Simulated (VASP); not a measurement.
# YIn14P16 (a cell with a defect) in VASP: single point with PBE

Aim: the single point of YIn14P16 (a cell with a defect) with PBE.

Everything below comes from runs of VASP 6.6.1. Logs are shortened: lines on timing, memory, paths and dates and some standing lists are left out, and cuts for length are marked.

## 1. The cell of the first run

The cell holds a defect, 31 atoms: a = 10.233 Å, b = 10.233 Å, c = 10.233 Å, α = 109.47°, β = 109.47°, γ = 109.47°.

## 2. Single point, PBE

INCAR

```
PREC     = Accurate       # precision mode
ENCUT    = 400            # plane-wave cutoff, eV
EDIFF    = 1E-6           # SCF threshold, eV
ISMEAR   = -1             # smearing method
SIGMA    = 0.01           # smearing width, eV
LREAL    = Auto         
LASPH    = True           # aspherical terms in the spheres
NELM     = 120            # most SCF steps
ALGO     = Normal         # electronic algorithm
ISIF     = 2              # what is computed and relaxed
LWAVE    = False          # write WAVECAR
LCHARG   = True           # write CHGCAR
GGA      = PE             # functional
LELF     = True           # ELF
LVHAR    = True         
NBANDS   = 158            # bands
NELECT   = 276.0        
GGA_COMPAT= False
```

KPOINTS

```
Automatic mesh
0
Gamma
  2 2 2
  0.5 0.5 0.5
```

POSCAR

```
YIn14P16
1.0
   -5.9082634700      5.9082634700     -5.9082634700
    5.9082634700      5.9082634700      5.9082634700
    5.9082634700     -5.9082634700     -5.9082634700
Y In P
1 14 16
Direct
    0.0141508300      0.0148485500      0.0192800000
   -0.0026907900      0.2501391400      0.7338656900
   -0.0027171600      0.4861179800      0.4993952800
    0.0111867600      0.7557701200      0.2632163900
    0.2494487700     -0.0019826700      0.7338684200
    0.2524563300      0.4912243000      0.2481954600
    0.2491421100      0.7471038600     -0.0020229700
    0.4854165000     -0.0020097000      0.4993968500
    0.4905130300      0.2531549200      0.2482013200
    0.5023524700      0.5030524400     -0.0134795000
    0.4968268500      0.7357853000      0.7481797100
    0.7550630800      0.0118996400      0.2632158600
    0.7464108000      0.2498477800     -0.0020137000
    0.7350849900      0.4975404600      0.7481846700
    0.7503511600      0.7510519500      0.4992632900
    0.0027330900      0.0034283400      0.7481340300
    0.0233444300      0.2482224700      0.4962373100
    0.0005631900      0.4967629000      0.2509194400
   -0.0028362700      0.7403592400      0.0002569600
    0.2475215700      0.0240504800      0.4962347000
    0.2661160700      0.2668202000      0.2896935600
    0.2505041800      0.4972160400     -0.0034443600
    0.2469257400      0.7478482900      0.7460018900
    0.4960552300      0.0012605300      0.2509139500
    0.4965210300      0.2512072000     -0.0034348300
    0.4695700300      0.4702729400      0.7189164700
    0.4994114500      0.7519109800      0.5002603300
    0.7396616700     -0.0021396600      0.0002545800
    0.7471459800      0.2476361900      0.7460060900
    0.7512048100      0.5001106800      0.5002591700
    0.7497167200      0.7504266200      0.2480504200
```

Potentials or basis: VASP PAW PBE potentials, release 64 (Y_sv, In_d, P).

Command:

```bash
> cat potpaw_PBE.64/Y_sv/POTCAR potpaw_PBE.64/In_d/POTCAR potpaw_PBE.64/P/POTCAR > POTCAR
> mpirun -np 1 vasp_std > vasp.out
```

OUTCAR:

```text
PREC = Accurate
   ENCUT = 400
   EDIFF = 1E-6
   ISMEAR = -1
   LREAL = Auto
   LASPH = True
   NELM = 120
   ISIF = 2
   GGA = PE
   NELECT = 276.0

 ion  position               nearest neighbor table
   1  0.014  0.015  0.019-  21 2.65  28 2.69  19 2.69  16 2.70   9 3.98   6 3.98
   2  0.997  0.250  0.734-  17 2.53  16 2.59  29 2.60  22 2.61   3 3.93  12 3.93
   3  0.997  0.486  0.499-  17 2.53  30 2.57  23 2.59  18 2.59   2 3.93  12 3.96
   4  0.011  0.756  0.263-  20 2.54  18 2.57  19 2.59  31 2.61   5 3.93   8 3.96
   5  0.249  0.998  0.734-  20 2.53  16 2.59  23 2.60  25 2.61   8 3.93   4 3.93
   6  0.252  0.491  0.248-  21 2.51  22 2.59  27 2.59  18 2.61   9 3.98   1 3.98
   7  0.249  0.747  0.998-  22 2.56  19 2.56  24 2.57  23 2.57
   8  0.485  0.998  0.499-  20 2.53  27 2.57  29 2.59  24 2.59   5 3.93   4 3.96
   9  0.491  0.253  0.248-  21 2.51  25 2.59  30 2.59  24 2.61   6 3.98   1 3.98
  10  0.502  0.503  0.987-  26 2.53  31 2.58  22 2.60  25 2.60  14 3.94  11 3.94
  11  0.497  0.736  0.748-  26 2.54  28 2.59  23 2.59  27 2.60  10 3.94  14 3.98
  12  0.755  0.012  0.263-  17 2.54  24 2.57  28 2.59  31 2.61   2 3.93   3 3.96
  13  0.746  0.250  0.998-  25 2.56  28 2.56  18 2.57  29 2.57
  14  0.735  0.498  0.748-  26 2.54  19 2.59  29 2.59  30 2.60  10 3.94  11 3.98
  15  0.750  0.751  0.499-  31 2.57  16 2.57  30 2.57  27 2.57
  16  0.003  0.003  0.748-  15 2.57   5 2.59   2 2.59   1 2.70
  17  0.023  0.248  0.496-   3 2.53   2 2.53  12 2.54
  18  0.001  0.497  0.251-  13 2.57   4 2.57   3 2.59   6 2.61
  19  0.997  0.740  0.000-   7 2.56  14 2.59   4 2.59   1 2.69
  20  0.248  0.024  0.496-   8 2.53   5 2.53   4 2.54
  21  0.266  0.267  0.290-   9 2.51   6 2.51   1 2.65
  22  0.251  0.497  0.997-   7 2.56   6 2.59  10 2.60   2 2.61
  23  0.247  0.748  0.746-   7 2.57   3 2.59  11 2.59   5 2.60
  24  0.496  0.001  0.251-   7 2.57  12 2.57   8 2.59   9 2.61
  25  0.497  0.251  0.997-  13 2.56   9 2.59  10 2.60   5 2.61
  26  0.470  0.470  0.719-  10 2.53  14 2.54  11 2.54
  27  0.499  0.752  0.500-   8 2.57  15 2.57   6 2.59  11 2.60
  28  0.740  0.998  0.000-  13 2.56  11 2.59  12 2.59   1 2.69
  29  0.747  0.248  0.746-  13 2.57   8 2.59  14 2.59   2 2.60
  30  0.751  0.500  0.500-   3 2.57  15 2.57   9 2.59  14 2.60
  31  0.750  0.750  0.248-  15 2.57  10 2.58   4 2.61  12 2.61

  LATTYP: Found a body centered cubic cell.
 ALAT       =    11.8165269400

  Lattice vectors:

 A1 = (  -5.9082634700,   5.9082634700,  -5.9082634700)
 A2 = (   5.9082634700,   5.9082634700,   5.9082634700)
 A3 = (   5.9082634700,  -5.9082634700,  -5.9082634700)

Analysis of symmetry for initial positions (statically):
=====================================================================
 Subroutine PRICEL returns:
 Original cell was already a primitive cell.

 Routine SETGRP: Setting up the symmetry group for a
 body centered cubic supercell.

 Subroutine GETGRP returns: Found  1 space group operations
 (whereof  1 operations were pure point group operations)
 out of a pool of 48 trial point group operations.

The static configuration has the point symmetry C_1 .

Analysis of symmetry for dynamics (positions and initial velocities):
=====================================================================
 Subroutine PRICEL returns:
 Original cell was already a primitive cell.

 Routine SETGRP: Setting up the symmetry group for a
 body centered cubic supercell.

 Subroutine GETGRP returns: Found  1 space group operations
 (whereof  1 operations were pure point group operations)
 out of a pool of 48 trial point group operations.

The dynamic configuration has the point symmetry C_1 .

 Subroutine INISYM returns: Found  1 space group operations
 (whereof  1 operations are pure point group operations),
 and found     1 'primitive' translations

----------------------------------------------------------------------------------------

                                     Primitive cell

  volume of cell :     824.9727

  direct lattice vectors                    reciprocal lattice vectors
    -5.908263470  5.908263470 -5.908263470     0.000000000  0.084627235 -0.084627235
     5.908263470  5.908263470  5.908263470     0.084627235  0.084627235  0.000000000
     5.908263470 -5.908263470 -5.908263470     0.084627235  0.000000000 -0.084627235

  length of vectors
    10.233412515 10.233412515 10.233412515     0.119680983  0.119680983  0.119680983

  position of ions in fractional coordinates (direct lattice)
     0.014150830  0.014848550  0.019280000
     0.997309210  0.250139140  0.733865690
     0.997282840  0.486117980  0.499395280
     0.011186760  0.755770120  0.263216390
     0.249448770  0.998017330  0.733868420
     0.252456330  0.491224300  0.248195460
[... 23 lines left out ...]
     0.751204810  0.500110680  0.500259170
     0.749716720  0.750426620  0.248050420

  ion indices of the primitive-cell ions
   primitive index   ion index
                 1           1
                 2           2
                 3           3
                 4           4
                 5           5
                 6           6
[... 23 lines left out ...]
                30          30
                31          31

----------------------------------------------------------------------------------------

 KPOINTS: Automatic mesh

Automatic generation of k-mesh.
 Grid dimensions read from file:
 generate k-points for:    2    2    2

 Generating k-lattice:

  Cartesian coordinates                     Fractional coordinates (reciprocal lattice)
     0.000000000  0.042313617 -0.042313617     0.500000000  0.000000000  0.000000000
     0.042313617  0.042313617  0.000000000     0.000000000  0.500000000  0.000000000
     0.042313617  0.000000000 -0.042313617     0.000000000  0.000000000  0.500000000

  Length of vectors
     0.059840492  0.059840492  0.059840492

  Shift w.r.t. Gamma in fractional coordinates (k-lattice)
     0.500000000  0.500000000  0.500000000

 Subroutine IBZKPT returns following result:
 ===========================================

 Found      4 irreducible k-points:

 Following reciprocal coordinates:
            Coordinates               Weight
  0.250000  0.250000  0.250000      2.000000
 -0.250000  0.250000  0.250000      2.000000
  0.250000 -0.250000  0.250000      2.000000
  0.250000  0.250000 -0.250000      2.000000
   k-points           NKPTS =      4   k-points in BZ     NKDIM =      4   number of bands    NBANDS=    158
   number of dos      NEDOS =    301   number of ions     NIONS =     31
   total plane-waves  NPLWV = 343000
   dimension x,y,z NGX =    70 NGY =   70 NGZ =   70
   dimension x,y,z NGXF=   140 NGYF=  140 NGZF=  140
   ions per type =               1  14  16
   NGX,Y,Z   is equivalent  to a cutoff of  11.37, 11.37, 11.37 a.u.
   NGXF,Y,Z  is equivalent  to a cutoff of  22.74, 22.74, 22.74 a.u.
 SYSTEM =  unknown system
   PREC   = accura    normal or accurate (medium, high low for compatibility)
   ISTART =      0    job   : 0-new  1-cont  2-samecut
   ICHARG =      2    charge: 1-file 2-atom 10-const
   ISPIN  =      1    spin polarized calculation?
   LNONCOLLINEAR =      F non collinear calculations
   LSORBIT =      F    spin-orbit coupling
   LASPH  =      T    aspherical Exc in radial PAW
   ENCUT  =  400.0 eV  29.40 Ry    5.42 a.u.  16.69 16.69 16.69*2*pi/ulx,y,z
   NELM   =    120;   NELMIN=  2; NELMDL= -5     # of ELM steps
   EDIFF  = 0.1E-05   stopping-criterion for ELM
   LREAL  =      T    real-space projection
   EDIFFG = 0.1E-04   stopping-criterion for IOM
   NSW    =      0    number of steps for IOM
   IBRION =     -1    ionic relax: 0-MD 1-quasi-New 2-CG
   NFREE  =      0    steps in history (QN), initial steepest desc. (CG)
   ISIF   =      2    stress and relaxation
   ISYM   =      2    0-nonsym 1-usesym 2-fastsym
   POTIM  = 0.5000    time-step for ionic-motion
   TEBEG  =    0.0;   TEEND  =   0.0 temperature during run
   PSTRESS=    0.0 pullay stress
   NELECT =     276.0000    total number of electrons
   NUPDOWN=      -1.0000    fix difference up-down
   EMIN   =  10.00;   EMAX   =-10.00  energy-range for DOS
   EFERMI =   0.00;   METHOD = LEGACY
   ISMEAR =    -1;   SIGMA  =   0.01  broadening in eV -4-tet -1-fermi 0-gaus
   EFERMI_NEDOS =   21; number of points for ismear=-14 and -15
   IALGO  =     38    algorithm
   IMIX   =      4    mixing-type and parameters
     AMIX     =   0.40;   BMIX     =  1.00
     AMIX_MAG =   1.60;   BMIX_MAG =  1.00
  volume/ion in A,a.u.               =      26.61       179.59
  Fermi-wavevector in a.u.,A,eV,Ry     =   1.136488  2.147650 17.573338  1.291604
  Thomas-Fermi vector in A             =   2.273193
   LORBIT       =      0    0 simple, 1 ext, 2 COOP (PROOUT), +10 PAW based schemes
   GGA     = PE    functional components
   LHFCALC =     F    Hartree Fock is set to
   AEXX    =    0.0000 exact exchange contribution
   IVDW    =     0    specifies the selected vdW correction
   LEPSILON=     F    determine dielectric tensor
   LRPA    =     F    only Hartree local field effects (RPA)
 non-spin polarized calculation
  energy-cutoff  :      400.00
  volume of cell :      824.97
 maximum number of plane-waves:     15043
 NGX is ok and might be reduce to    70
   NGX = 33   NGY = 33   NGZ = 33

 number of electron     276.0000011 magnetization

 Free energy of the ion-electron system (eV)
  ---------------------------------------------------
  ext. energy  EPLUGINS =         0.00000000
  ---------------------------------------------------
  free energy    TOTEN  =      -119.68726433 eV

  energy without entropy =     -119.68726433  energy(sigma->0) =     -119.68726433

 E-fermi :   4.8452     XC(G=0):  -9.1303

 val. band max:        4.5121867033   @ k =   0.2500   0.2500   0.2500
 cond. band min:       6.2435866401   @ k =   0.2500   0.2500  -0.2500
 fundamental gap:      1.7313999368
 Fermi energy:         4.8451915262

 k-point     1 :       0.2500    0.2500    0.2500
  band No.  band energies     occupation
      1     -37.6180      2.00000
      2     -17.7181      2.00000
      3     -17.7012      2.00000
      4     -17.6253      2.00000
      5      -9.8822      2.00000
      6      -9.8806      2.00000
[... 601 lines left out ...]
    149       7.4461      0.00000
    150       7.4586      0.00000
 [bands above 150 left out]

------------------------ aborting loop because EDIFF is reached ----------------------------------------

  FORCE on cell =-STRESS in cart. coord.  units (eV):
  Direction    XX          YY          ZZ          XY          YZ          ZX
  --------------------------------------------------------------------------------------
  -------------------------------------------------------------------------------------
  Total       31.4375083     32.4524037     31.4419569     -0.1480928      0.1439203      0.8145716
  in kB       61.0547063     63.0257322     61.0633459     -0.2876107      0.2795073      1.5819775
  external PRESSURE =      61.7145948 kB  Pullay stress =       0.0000000 kB

 VOLUME and BASIS-vectors are now :
 -----------------------------------------------------------------------------
  energy-cutoff  :      400.00
  volume of cell :      824.97
      direct lattice vectors                 reciprocal lattice vectors
    -5.908263470  5.908263470 -5.908263470     0.000000000  0.084627235 -0.084627235
     5.908263470  5.908263470  5.908263470     0.084627235  0.084627235  0.000000000
     5.908263470 -5.908263470 -5.908263470     0.084627235  0.000000000 -0.084627235

 POSITION                                       TOTAL-FORCE (eV/Angst)
 -----------------------------------------------------------------------------------
      0.11803      0.05742     -0.10979         0.013482      0.008713     -0.012787
     -0.07861      3.03438     -8.75035         0.008322     -0.008271      0.002579
     -0.06954      5.81376     -5.97066        -0.001104     -0.003455      0.010964
      5.95435      2.97623      2.84404         0.001032     -0.008473     -0.009075
      8.75863      3.03447      0.08685        -0.002687     -0.007888     -0.007269
      2.87711      2.92746     -0.05570        -0.004577      0.017388      0.004511
[... 23 lines left out ...]
      1.47213      4.43744     -4.43919         0.008292     -0.020884     -0.001995
      1.46974      7.39769     -1.46135         0.003283      0.032803     -0.003326
 -----------------------------------------------------------------------------------
    total drift:                                0.003830      0.002615      0.000384

  FREE ENERGIE OF THE ION-ELECTRON SYSTEM (eV)
  ---------------------------------------------------
  free  energy   TOTEN  =      -119.6872643257 eV

  energy  without entropy=     -119.6872643257  energy(sigma->0) =     -119.68726433
```

Run time: 23 min. Hardware: 1 thread of Intel Xeon 8259CL, shared host; peak memory 0.83 GiB.

What came out:

- Free energy: -119.6873 eV
- Largest force: 0.116 eV/Å

Forces on the atoms (eV/Å):
```
Y    0.013  0.009 -0.013
In   0.008 -0.008  0.003
In  -0.001 -0.003  0.011
In   0.001 -0.008 -0.009
In  -0.003 -0.008 -0.007
In  -0.005  0.017  0.005
In  -0.002  0.005  0.005
In  -0.009 -0.002  0.002
In  -0.005  0.018  0.004
In  -0.004  0.015  0.004
In  -0.005 -0.005 -0.010
In   0.009 -0.008 -0.002
In  -0.005  0.005  0.002
In   0.009 -0.005  0.005
In  -0.003 -0.003  0.003
P   -0.023  0.016  0.023
P   -0.074  0.049 -0.075
P    0.000  0.029  0.015
P   -0.020 -0.022 -0.005
P    0.075  0.049  0.074
P    0.030 -0.073 -0.029
P    0.011 -0.037  0.003
P    0.023  0.034 -0.002
P   -0.015  0.029  0.000
P   -0.003 -0.038 -0.011
P   -0.022 -0.053  0.022
P    0.001 -0.022 -0.009
P    0.005 -0.022  0.021
P    0.003  0.034 -0.023
P    0.008 -0.021 -0.002
P    0.003  0.033 -0.003
```

Caveat: the cell carries a net charge on a neutralising background, which shifts energy and pressure; the cell is charged against a uniform background, so pressure and absolute levels hang on convention; spin-orbit coupling is left out, which moves the levels of the heavy elements.
